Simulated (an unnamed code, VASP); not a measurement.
## Two plane-wave programs on TiTe2

```
Ti Te
1.0
     1.88767    1.08985    6.86863
    -1.88767    1.08985    6.86863
     0.00000   -2.17969    6.86863
Ti Te
1 2
Cartesian
  0.0000 0.0000 0.0000
  0.0000 0.0000 5.1639
  0.0000 0.0000 15.4420
```

Alike in both runs: task single point; functional PBE-based screened hybrid with a share of 0.75 of exact exchange and HFSCREEN = 0.1; k mesh 4 × 4 × 4; occupations fermi-dirac, width 0.02 eV; no spin polarisation.

|  | VASP | unnamed code |
| --- | --- | --- |
| version | VASP 6.6.1 | unnamed code |
| potentials or method | VASP PAW PBE potentials, release 64 (Ti_sv, Te) | plane waves |
| plane-wave cutoff (eV) | 450 | 420 |
| valence electrons in the cell | 24 | 44 |

|  | VASP | unnamed code | unnamed code less VASP |
| --- | --- | --- | --- |
| gap on the k mesh at the Fermi level (eV) | 1.46 | 1.23 | -0.224 |
| pressure (GPa) | -2.4 | -0.4 | +1.94 |
| traceless stress, the component that is largest in VASP (GPa) | -3.29 | -3.50 | -0.205 |
| rms of the force components (eV/Å) | 0.463 | 0.366 | -0.0969 |

VASP's potentials were made for PBE, not for PBE-based screened hybrid. Atom by atom the forces differ by 0.097 eV/Å (rms over components). With one functional, cell and mesh, what is left measures potentials, basis and numerics. VASP's potentials hold 24 valence electrons a cell and the unnamed code's 44, so a difference there can come from the potentials and not from the codes. The unnamed code's warnings: stress exchange threshold loose, stress scf threshold loose.

The k mesh is coarse, so the values compare programs but aren't converged. Spin-orbit coupling is off throughout.

Time and hardware:

|  | VASP | unnamed code |
| --- | --- | --- |
| wall time | not given | 49 s |
| run on | 8 cores (one MPI rank each) | 4 threads |
| processor | AMD EPYC 7R43 (Zen 3) | Arm Neoverse V1 |
| launch command | `mpirun -np 8 vasp_std > vasp.out` | `dft run input.yaml --threads 4 --pin off --max-ram 3686MiB --backend cpu --events-out ev --progress --plain --runs-dir out` |

Each run was timed once on a host shared with other jobs, which can slow it. A time includes anything else that the run computed. The unnamed code was a development build.
